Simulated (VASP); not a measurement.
# InSb (F-43m) in VASP: notebook

The runs below take InSb through single point, relaxation of cell and atoms, with PBE.

All numbers are computed with VASP 6.6.1; they aren't measurements. Logs are shortened: lines on timing, memory, paths and dates and some standing lists are left out, and cuts for length are marked.

## Step 1: The cell of the first run

It takes space group F-43m (No. 216, cubic). Conventional cell: a = 6.636 Å, b = 6.636 Å, c = 6.636 Å, α = 90.00°, β = 90.00°, γ = 90.00°. In (site symmetry -43m) has 4 Sb at 2.87 Å within 3.8 Å. Sb (site symmetry -43m) has 4 In at 2.87 Å within 3.8 Å.

## Step 2: Single point, PBE

INCAR

```
SYSTEM = InSb
  PREC = Accurate
  ENCUT = 500
  EDIFF = 1E-6
  ISMEAR = 0
  SIGMA = 0.1
  LREAL = .FALSE.
  LASPH = .TRUE.
  NELM = 120
  ALGO = Normal
  ISIF = 2
  LWAVE = .FALSE.
  LCHARG = .FALSE.
  GGA = PE
  NBANDS = 16
  GGA_COMPAT = .FALSE.
```

KPOINTS

```
Automatic mesh
0
G
  12 12 12
  0 0 0
```

POSCAR

```
InSb
1.0
    0.0000000000      3.3178180524      3.3178180524
    3.3178180524      0.0000000000      3.3178180524
    3.3178180524      3.3178180524      0.0000000000
In Sb
1 1
Direct
    0.0000000000      0.0000000000      0.0000000000
    0.7500000000      0.7500000000      0.7500000000
```

Potentials or basis: VASP PAW PBE potentials, release 64 (In_d, Sb).

Run with:

```bash
> cat potpaw_PBE.64/In_d/POTCAR potpaw_PBE.64/Sb/POTCAR > POTCAR
> mpirun -np 1 vasp_std > vasp.out
```

OUTCAR:

```text
SYSTEM = InSb
   PREC = Accurate
   ENCUT = 500
   EDIFF = 1E-6
   ISMEAR = 0
   LREAL = .FALSE.
   LASPH = .TRUE.
   NELM = 120
   ISIF = 2
   GGA = PE

 ion  position               nearest neighbor table
   1  0.000  0.000  0.000-   2 2.87   2 2.87   2 2.87   2 2.87
   2  0.750  0.750  0.750-   1 2.87   1 2.87   1 2.87   1 2.87

  LATTYP: Found a face centered cubic cell.
 ALAT       =     6.6356361048

  Lattice vectors:

 A1 = (   0.0000000000,   3.3178180524,   3.3178180524)
 A2 = (   3.3178180524,   0.0000000000,   3.3178180524)
 A3 = (   3.3178180524,   3.3178180524,   0.0000000000)

Analysis of symmetry for initial positions (statically):
=====================================================================
 Subroutine PRICEL returns:
 Original cell was already a primitive cell.

 Routine SETGRP: Setting up the symmetry group for a
 face centered cubic supercell.

 Subroutine GETGRP returns: Found 24 space group operations
 (whereof 24 operations were pure point group operations)
 out of a pool of 48 trial point group operations.

The static configuration has the point symmetry T_d .

Analysis of symmetry for dynamics (positions and initial velocities):
=====================================================================
 Subroutine PRICEL returns:
 Original cell was already a primitive cell.

 Routine SETGRP: Setting up the symmetry group for a
 face centered cubic supercell.

 Subroutine GETGRP returns: Found 24 space group operations
 (whereof 24 operations were pure point group operations)
 out of a pool of 48 trial point group operations.

The dynamic configuration has the point symmetry T_d .

 Subroutine INISYM returns: Found 24 space group operations
 (whereof 24 operations are pure point group operations),
 and found     1 'primitive' translations

----------------------------------------------------------------------------------------

                                     Primitive cell

  volume of cell :      73.0445

  direct lattice vectors                    reciprocal lattice vectors
     0.000000000  3.317818052  3.317818052    -0.150701453  0.150701453  0.150701453
     3.317818052  0.000000000  3.317818052     0.150701453 -0.150701453  0.150701453
     3.317818052  3.317818052  0.000000000     0.150701453  0.150701453 -0.150701453

  length of vectors
     4.692103287  4.692103287  4.692103287     0.261022573  0.261022573  0.261022573

  position of ions in fractional coordinates (direct lattice)
[... 79 lines left out ...]
   EDIFF  = 0.1E-05   stopping-criterion for ELM
   LREAL  =      F    real-space projection
   EDIFFG = 0.1E-04   stopping-criterion for IOM
   NSW    =      0    number of steps for IOM
   IBRION =     -1    ionic relax: 0-MD 1-quasi-New 2-CG
   NFREE  =      0    steps in history (QN), initial steepest desc. (CG)
   ISIF   =      2    stress and relaxation
   ISYM   =      2    0-nonsym 1-usesym 2-fastsym
   POTIM  = 0.5000    time-step for ionic-motion
   TEBEG  =    0.0;   TEEND  =   0.0 temperature during run
   PSTRESS=    0.0 pullay stress
   NELECT =      18.0000    total number of electrons
   NUPDOWN=      -1.0000    fix difference up-down
   EMIN   =  10.00;   EMAX   =-10.00  energy-range for DOS
   EFERMI =   0.00;   METHOD = LEGACY
   ISMEAR =     0;   SIGMA  =   0.10  broadening in eV -4-tet -1-fermi 0-gaus
   EFERMI_NEDOS =   21; number of points for ismear=-14 and -15
   IALGO  =     38    algorithm
   IMIX   =      4    mixing-type and parameters
     AMIX     =   0.40;   BMIX     =  1.00
     AMIX_MAG =   1.60;   BMIX_MAG =  1.00
  volume/ion in A,a.u.               =      36.52       246.46
  Fermi-wavevector in a.u.,A,eV,Ry     =   1.026368  1.939554 14.332802  1.053431
  Thomas-Fermi vector in A             =   2.160257
   LORBIT       =      0    0 simple, 1 ext, 2 COOP (PROOUT), +10 PAW based schemes
   GGA     = PE    functional components
   LHFCALC =     F    Hartree Fock is set to
   AEXX    =    0.0000 exact exchange contribution
   IVDW    =     0    specifies the selected vdW correction
   LEPSILON=     F    determine dielectric tensor
   LRPA    =     F    only Hartree local field effects (RPA)
 non-spin polarized calculation
 Gauss-broadening in eV      SIGMA  =   0.10
  energy-cutoff  :      500.00
  volume of cell :       73.04
 maximum number of plane-waves:      1880
 NGX is ok and might be reduce to    36

 number of electron      18.0000008 magnetization

 Free energy of the ion-electron system (eV)
  ---------------------------------------------------
  ext. energy  EPLUGINS =         0.00000000
  ---------------------------------------------------
  free energy    TOTEN  =        -6.95323329 eV

  energy without entropy =       -6.95307907  energy(sigma->0) =       -6.95315618

 E-fermi :   4.4381     XC(G=0):  -8.3823

 val. band max:        4.3766178762   @ k =   0.0000   0.0000   0.0000
 cond. band min:       4.7951638154   @ k =   0.5000   0.0000   0.0000
 fundamental gap:      0.4185459392
 Fermi energy:         4.4380887225

 k-point     1 :       0.0000    0.0000    0.0000
  band No.  band energies     occupation
      1     -10.0911      2.00000
      2     -10.0911      2.00000
      3     -10.0911      2.00000
      4     -10.0244      2.00000
      5     -10.0244      2.00000
      6      -5.9083      2.00000
[... 433 lines left out ...]
      3     -10.0723      2.00000
      4     -10.0253      2.00000
      5     -10.0233      2.00000
      6      -4.5804      2.00000
[... 8 lines left out ...]
     15      12.4813      0.00000
     16      12.8017      0.00000

 [... further k-points ...]

------------------------ aborting loop because EDIFF is reached ----------------------------------------

  FORCE on cell =-STRESS in cart. coord.  units (eV):
  Direction    XX          YY          ZZ          XY          YZ          ZX
  --------------------------------------------------------------------------------------
  -------------------------------------------------------------------------------------
  Total       -0.0153602     -0.0153602     -0.0153602      0.0000000      0.0000000     -0.0000000
  in kB       -0.3369136     -0.3369136     -0.3369136      0.0000000      0.0000000     -0.0000000
  external PRESSURE =      -0.3369136 kB  Pullay stress =       0.0000000 kB

 VOLUME and BASIS-vectors are now :
 -----------------------------------------------------------------------------
  energy-cutoff  :      500.00
  volume of cell :       73.04
      direct lattice vectors                 reciprocal lattice vectors
     0.000000000  3.317818052  3.317818052    -0.150701453  0.150701453  0.150701453
     3.317818052  0.000000000  3.317818052     0.150701453 -0.150701453  0.150701453
     3.317818052  3.317818052  0.000000000     0.150701453  0.150701453 -0.150701453

 POSITION                                       TOTAL-FORCE (eV/Angst)
 -----------------------------------------------------------------------------------
      0.00000      0.00000      0.00000         0.000000     -0.000000     -0.000000
      4.97673      4.97673      4.97673        -0.000000      0.000000      0.000000
 -----------------------------------------------------------------------------------
    total drift:                                0.000000      0.000000      0.000000

  FREE ENERGIE OF THE ION-ELECTRON SYSTEM (eV)
  ---------------------------------------------------
  free  energy   TOTEN  =        -6.9532332877 eV

  energy  without entropy=       -6.9530790696  energy(sigma->0) =       -6.95315618
```

OSZICAR:

```text
N       E                     dE             d eps       ncg     rms          rms(c)
DAV:   1     0.111465357528E+03    0.11147E+03   -0.76883E+03  2312   0.106E+03
DAV:   2     0.667147252852E-01   -0.11140E+03   -0.10811E+03  2600   0.273E+02
DAV:   3    -0.684658845376E+01   -0.69133E+01   -0.68877E+01  3000   0.707E+01
DAV:   4    -0.703842673072E+01   -0.19184E+00   -0.19180E+00  2880   0.140E+01
DAV:   5    -0.704986863770E+01   -0.11442E-01   -0.11442E-01  3512   0.272E+00    0.371E+00
DAV:   6    -0.696121698586E+01    0.88652E-01   -0.14970E-01  3432   0.557E+00    0.216E+00
DAV:   7    -0.695129004210E+01    0.99269E-02   -0.59989E-02  3056   0.217E+00    0.585E-01
DAV:   8    -0.695247235131E+01   -0.11823E-02   -0.69418E-03  3024   0.915E-01    0.212E-01
DAV:   9    -0.695313389120E+01   -0.66154E-03   -0.90614E-04  2840   0.253E-01    0.702E-02
DAV:  10    -0.695318591978E+01   -0.52029E-04   -0.48080E-05  3136   0.453E-02    0.319E-02
DAV:  11    -0.695323129766E+01   -0.45378E-04   -0.82730E-05  2592   0.551E-02    0.222E-02
DAV:  12    -0.695323249199E+01   -0.11943E-05   -0.12438E-06  2744   0.717E-03    0.702E-03
DAV:  13    -0.695323328773E+01   -0.79575E-06   -0.16114E-06  2688   0.733E-03
   1 F= -.69532333E+01 E0= -.69531562E+01  d E =-.154218E-03
```

stdout:

```text
POSCAR found type information on POSCAR InSb
 POSCAR found :  2 types and       2 ions
 scaLAPACK will be used
 LDA part: xc-table for (Slater+PW92), standard interpolation
 POSCAR, INCAR and KPOINTS ok, starting setup
 FFT: planning ... GRIDC
 FFT: planning ... GRID_SOFT
 FFT: planning ... GRID
 WAVECAR not read
 entering main loop
```

Run time: 86 s. Hardware: 1 thread of Intel Xeon 8481C, shared host; peak memory 0.25 GiB.

Results:

```yaml
Free_energy: -6.9532 eV
Pressure: 0.0 GPa
Band_gap_on_the_k_mesh: zero (filled and empty bands touch)
```

Caveat: semilocal functionals underestimate gaps, and a narrow one can read as zero; spin-orbit coupling is left out, which moves the levels of the heavy elements.

## Step 3: Relaxation of cell and atoms, PBE

INCAR

```
SYSTEM = InSb
PREC = Accurate ; ENCUT = 500
EDIFF = 1E-7 ; ISMEAR = 0
SIGMA = 0.1 ; LREAL = .FALSE.
LASPH = .TRUE. ; NELM = 120
ALGO = Normal ; ISIF = 3
LWAVE = .FALSE. ; LCHARG = .FALSE.
GGA = PE ; IBRION = 2
NSW = 100 ; EDIFFG = -0.002
GGA_COMPAT = .FALSE. ; NELMIN = 4
```

KPOINTS

```
regular mesh
0
G
  12 12 12
  0 0 0
```

POSCAR

```
InSb
1.0
    0.0000000000      3.3166107100      3.3166107100
    3.3166107100      0.0000000000      3.3166107100
    3.3166107100      3.3166107100      0.0000000000
In Sb
1 1
Direct
    0.0000000000      0.0000000000      0.0000000000
    0.7500000000      0.7500000000      0.7500000000
```

Potentials or basis: VASP PAW PBE potentials, release 64 (In_d, Sb).

Run with:

```bash
> cat potpaw_PBE.64/In_d/POTCAR potpaw_PBE.64/Sb/POTCAR > POTCAR
> mpirun -np 1 vasp_std > vasp.out
```

OUTCAR:

```text
SYSTEM = InSb
   PREC = Accurate
   ENCUT = 500
   EDIFF = 1E-7
   ISMEAR = 0
   LREAL = .FALSE.
   LASPH = .TRUE.
   NELM = 120
   ISIF = 3
   GGA = PE
   IBRION = 2
   NSW = 100
   EDIFFG = -0.002
   NELMIN = 4

 ion  position               nearest neighbor table
   1  0.000  0.000  0.000-   2 2.87   2 2.87   2 2.87   2 2.87
   2  0.750  0.750  0.750-   1 2.87   1 2.87   1 2.87   1 2.87

[... 623 lines left out ...]

------------------------ aborting loop because EDIFF is reached ----------------------------------------

  FORCE on cell =-STRESS in cart. coord.  units (eV):
  Direction    XX          YY          ZZ          XY          YZ          ZX
  --------------------------------------------------------------------------------------
  -------------------------------------------------------------------------------------
  Total       -0.0019622     -0.0019622     -0.0019622      0.0000000      0.0000000     -0.0000000
  in kB       -0.0430662     -0.0430662     -0.0430662      0.0000000      0.0000000     -0.0000000
  external PRESSURE =      -0.0430662 kB  Pullay stress =       0.0000000 kB

 VOLUME and BASIS-vectors are now :
 -----------------------------------------------------------------------------
  energy-cutoff  :      500.00
  volume of cell :       73.00
      direct lattice vectors                 reciprocal lattice vectors
    -0.000000000  3.317134620  3.317134620    -0.150732502  0.150732502  0.150732502
     3.317134620  0.000000000  3.317134620     0.150732502 -0.150732502  0.150732502
     3.317134620  3.317134620  0.000000000     0.150732502  0.150732502 -0.150732502

 POSITION                                       TOTAL-FORCE (eV/Angst)
 -----------------------------------------------------------------------------------
     -0.00000      3.31713      3.31713        -0.000000     -0.000000     -0.000000
      4.97570      4.97570      4.97570         0.000000      0.000000      0.000000
 -----------------------------------------------------------------------------------
    total drift:                                0.000000      0.000000      0.000000

  FREE ENERGIE OF THE ION-ELECTRON SYSTEM (eV)
  ---------------------------------------------------
  free  energy   TOTEN  =        -6.9532276479 eV

  energy  without entropy=       -6.9530734950  energy(sigma->0) =       -6.95315057

 reached required accuracy - stopping structural energy minimisation
```

OSZICAR:

```text
N       E                     dE             d eps       ncg     rms          rms(c)
DAV:   1     0.108362519870E+03    0.10836E+03   -0.78636E+03  1877   0.131E+03
DAV:   2     0.367746247954E+00   -0.10799E+03   -0.10556E+03  1997   0.300E+02
DAV:   3    -0.684088152483E+01   -0.72086E+01   -0.71623E+01  2427   0.853E+01
DAV:   4    -0.704111453638E+01   -0.20023E+00   -0.20016E+00  2246   0.169E+01
[... 14 lines left out ...]
DAV:   3    -0.695322906389E+01    0.56578E-05   -0.16323E-05  2487   0.802E-02    0.665E-03
DAV:   4    -0.695322859814E+01    0.46575E-06   -0.49716E-07  1882   0.709E-03    0.442E-03
DAV:   5    -0.695322798065E+01    0.61749E-06   -0.61508E-08  1049   0.270E-03    0.165E-03
DAV:   6    -0.695322761413E+01    0.36652E-06   -0.55179E-08   941   0.290E-03    0.500E-04
DAV:   7    -0.695322764792E+01   -0.33783E-07   -0.73037E-09   936   0.109E-03
   2 F= -.69532276E+01 E0= -.69531506E+01  d E =-.298698E-06
```

CONTCAR:

```text
InSb
   1.00000000000000
    -0.0000000000000000    3.3171346203336611    3.3171346203336611
     3.3171346203336611    0.0000000000000000    3.3171346203336611
     3.3171346203336611    3.3171346203336611    0.0000000000000000
  In              Sb
     1     1
Direct
     1.0000000000000000    0.0000000000000000    0.0000000000000000
     0.7500000000000000    0.7500000000000000    0.7500000000000000

  0.00000000E+00  0.00000000E+00  0.00000000E+00
  0.00000000E+00  0.00000000E+00  0.00000000E+00
```

It took 2.1 min on 1 thread of Intel Xeon 8481C, shared host; peak memory 0.25 GiB.

What came out:

```
Free energy                           : -6.9532 eV
Relaxed volume                        : 36.50 Å³/atom
Relaxed cell                          : a = 4.691 Å, b = 4.691 Å, c = 4.691 Å, α = 60.00°, β = 60.00°, γ = 60.00°
Space group after relaxing (to 0.1 Å) : F-43m (No. 216)
Energy gained by relaxing             : 0.0 meV/atom
Ionic steps                           : 2
Pressure after relaxing               : 0.0 GPa
Band gap on the k mesh                : zero (filled and empty bands touch)
```

Final structure:
```
In Sb
1.0
     0.00000    3.31713    3.31713
     3.31713    0.00000    3.31713
     3.31713    3.31713    0.00000
In Sb
1 1
Cartesian
  0.0000 3.3171 3.3171
  4.9757 4.9757 4.9757
```

Caveat: semilocal functionals underestimate gaps, and a narrow one can read as zero; spin-orbit coupling is left out, which moves the levels of the heavy elements.

The gap in the log of VASP goes by the Fermi energy; the results here count the filled bands.